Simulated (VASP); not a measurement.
Write the native input for VASP 6.6.1 that does the following.

```yaml
Task: relaxation of shape and atoms at fixed volume
Functional: PBE
Potentials_or_basis: VASP PAW PBE potentials, release 64 (Mn_pv, O)
Cutoff: 600 eV
k_mesh: 14 × 14 × 14
Occupations: gaussian, width 0.05 eV
Spin: no spin polarisation
Dipole_correction: no
Further_INCAR_settings: ALGO = Normal; EDIFF = 1e-06; IBRION = 2; EDIFFG = -0.01; NSW = 60; ISIF = 4
```

The structure of MnO lies in POSCAR:

```
MnO
1.0
    1.5284902743      0.8824742727      1.9990810201
   -1.5284902743      0.8824742727      1.9990810201
    0.0000000000     -1.7649485414      1.9990810219
Mn O
1 1
Direct
    1.0000000000      0.0000000000      0.0000000000
    0.5000000000      0.5000000000      0.5000000000
```

One way to write it, as run:

INCAR

```
PREC = Accurate
ENCUT = 600
EDIFF = 1E-6
ISMEAR = 0
SIGMA = 0.05
LREAL = F
LASPH = T
NELM = 60
ALGO = Normal
ISIF = 4
LWAVE = F
LCHARG = F
GGA = PE
IBRION = 2
NSW = 60
EDIFFG = -0.01
```

KPOINTS

```
regular mesh
0
Gamma
  14 14 14
```

Potentials or basis: VASP PAW PBE potentials, release 64 (Mn_pv, O).

Command:

```bash
$ cat potpaw_PBE.64/Mn_pv/POTCAR potpaw_PBE.64/O/POTCAR > POTCAR
$ mpirun -np 1 vasp_std > vasp.out
```

It gave:

The energy gained by relaxing is 0.2 meV/atom. The ionic steps are 3. The pressure after relaxing is 11.9 GPa. The band gap on the k mesh is zero (an odd number of electrons rules out a gap without spin polarisation).

Caveat: an odd number of electrons without spin polarisation forces a metal; a magnetic or distorted state may lie lower; the run has no spin polarisation; semilocal functionals often make such compounds metallic where correlation or magnetic order opens a gap, which also shifts bond lengths.

Wall time 75 s on 1 thread of Intel(R) Xeon(R) Platinum 8259CL CPU @ 2.50GHz (Skylake/Cascade Lake), on a shared host, peak memory 0.2 GiB.
